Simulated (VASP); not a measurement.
Wanted: the native input for a VASP 6.6.1 run.

| Item | Value |
| --- | --- |
| Task | relaxation of cell and atoms |
| Functional | LDA |
| Potentials or basis | VASP PAW LDA potentials, release 64 (Se) |
| Cutoff | 500 eV |
| k mesh | 20 × 20 × 20 |
| Occupations | gaussian, width 0.1 eV |
| Spin | no spin polarisation |
| Target pressure | 30 GPa |
| Dipole correction | no |
| Further INCAR settings | ALGO = Normal; EDIFF = 1e-07; IBRION = 2; EDIFFG = -0.004; NSW = 70; ISIF = 3 |

The structure of Se lies in POSCAR:

```
Se
1.0
   -1.4852701494      1.4852701494      1.4852701494
    1.4852701494     -1.4852701494      1.4852701494
    1.4852701494      1.4852701494     -1.4852701494
Se
1
Direct
    0.0000000000      0.0000000000      0.0000000000
```

This isn't the form of Se at room conditions, which is trigonal, of chains.

These files were run (other wordings do the same):

INCAR

```
SYSTEM = Se
PREC = Accurate ; ENCUT = 500
EDIFF = 1E-7 ; ISMEAR = 0
SIGMA = 0.1 ; LREAL = .False.
LASPH = .True. ; NELM = 120
ALGO = Normal ; ISIF = 3
LWAVE = .False. ; LCHARG = .False.
IBRION = 2 ; NSW = 70
EDIFFG = -0.004 ; PSTRESS = 300.0
GGA_COMPAT = .False. ; NELMIN = 4
```

KPOINTS

```
regular mesh
0
Gamma
  20 20 20
  0 0 0
```

Potentials or basis: VASP PAW LDA potentials, release 64 (Se).

The run is started by

```bash
$ cat potpaw_LDA.64/Se/POTCAR > POTCAR
$ mpirun -np 1 vasp_std > vasp.out
```

It gave:

```yaml
Relaxed_volume: 15.41 Å³/atom
Relaxed_cell: a = 2.715 Å, b = 2.715 Å, c = 2.715 Å, α = 109.47°, β = 109.47°, γ = 109.47°
Space_group_after_relaxing_to_0.1_Å: Im-3m (No. 229)
Energy_change_on_relaxing_the_run_minimises_the_enthalpy: -725.3 meV/atom
Ionic_steps: 5
Pressure_after_relaxing: 30.0 GPa
Band_gap_on_the_k_mesh: zero (bands 3 and 4 overlap by 10.08 eV)
```

Caveat: the cell is relaxed towards a set pressure, so the run minimises the enthalpy, not the energy; the volume moved by over 15 % at a fixed basis, so the end points are rough.

Run time: 59 s on 1 thread of Intel Xeon 8481C (shared host), peak memory 0.14 GiB.
